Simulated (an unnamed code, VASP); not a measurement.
One calculation of Zr3Ag, two programs

```
Zr Ag
1.0
     4.56600    0.00000    0.00000
     0.00000    4.56600    0.00000
     0.00000    0.00000    4.06572
Zr Ag
3 1
Direct
  0.50000 0.50000 0.00000
  0.00000 0.50000 0.50000
  0.50000 0.00000 0.50000
  0.00000 0.00000 0.00000
```

Change from the starting cell: zz strain of +2 %.

Alike in both runs: task single point; functional LDA; k mesh 7 × 7 × 8; occupations fermi-dirac, width 0.05 eV; no spin polarisation.

|  | VASP | unnamed code |
| --- | --- | --- |
| version | VASP 6.6.1 | unnamed code |
| potentials or method | VASP PAW LDA potentials, release 64 (Zr_sv, Ag), cutoff 520 eV | all-electron LAPW, scalar-relativistic |

VASP gave:

| Property | Result |
| --- | --- |
| pressure (GPa) | -6.6 |
| traceless stress, the component that is largest in VASP (GPa) | 1.79 |

What did the unnamed code give for the same quantities?

Pressure (GPa): -6.7; traceless stress, the component that is largest in VASP (GPa): 1.80.

LDA's correlation is that of Perdew and Zunger in VASP and of Perdew and Wang (1992) in the unnamed code. The unnamed code ran all-electron here, and VASP with PAW potentials.

How long it took:

- unnamed code: 41 s of wall time on 1 thread of an Intel Xeon 6975P-C (Granite Rapids), started by `dft run input.yaml --threads 1 --pin off --max-ram 4096MiB --backend cpu --events-out ev --progress --plain --runs-dir out`.

Each time is that of a single run on a shared host, so it is rough. A run may also have computed things that aren't shown. The unnamed code was a development build.
